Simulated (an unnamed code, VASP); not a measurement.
## One calculation of As, two programs

```
As
1.0
     1.89067    1.09158    3.36746
    -1.89067    1.09158    3.36746
     0.00000   -2.18316    3.36746
As
2
Direct
  0.76980 0.76980 0.76980
  0.23020 0.23020 0.23020
```

Alike in both runs: functional PBEsol; k mesh 15 × 15 × 15; occupations gaussian, width 0.1 eV; no spin polarisation.

The unnamed code relaxed the structure, and its values are those at the end. VASP's run is a single point on that final structure, the one shown.

```csv
,VASP,unnamed code
version,VASP 6.6.1,unnamed code
potentials or method,"VASP PAW PBE potentials, release 64 (As_d)","scalar-relativistic, plane waves, PAW"
plane-wave cutoff (eV),510,420
valence electrons in the cell,30,30
```

The unnamed code gave:

```
gap on the k mesh at the Fermi level (eV) : none
pressure (GPa)                            : 0.0
rms of the force components (eV/Å)        : 0.001
```

Q: What did VASP give for the same quantities?

A: gap on the k mesh at the Fermi level (eV): none; pressure (GPa): 0.3; rms of the force components (eV/Å): 0.004.

VASP's potentials were made for PBE, not for PBEsol. A gap of «none» marks a metal or a gap that the smearing closes.

Run times:

|  | unnamed code | VASP |
| --- | --- | --- |
| wall time | 66 s | not given |
| run on | 1 thread | 1 core |
| processor | Intel Xeon Platinum 8488C (Sapphire Rapids) | Intel Xeon Platinum 8375C (Ice Lake) |
| launch command | `dft run input.yaml --threads 1 --pin off --max-ram 2560MiB --backend cpu --events-out ev --progress --plain --runs-dir out` | `mpirun -np 1 vasp_std > vasp.out` |

Each run was timed once on a shared host, so it is rough. The unnamed code's time covers its whole relaxation, of 4 steps. The unnamed code was a development build. These times show the scale of the cost.
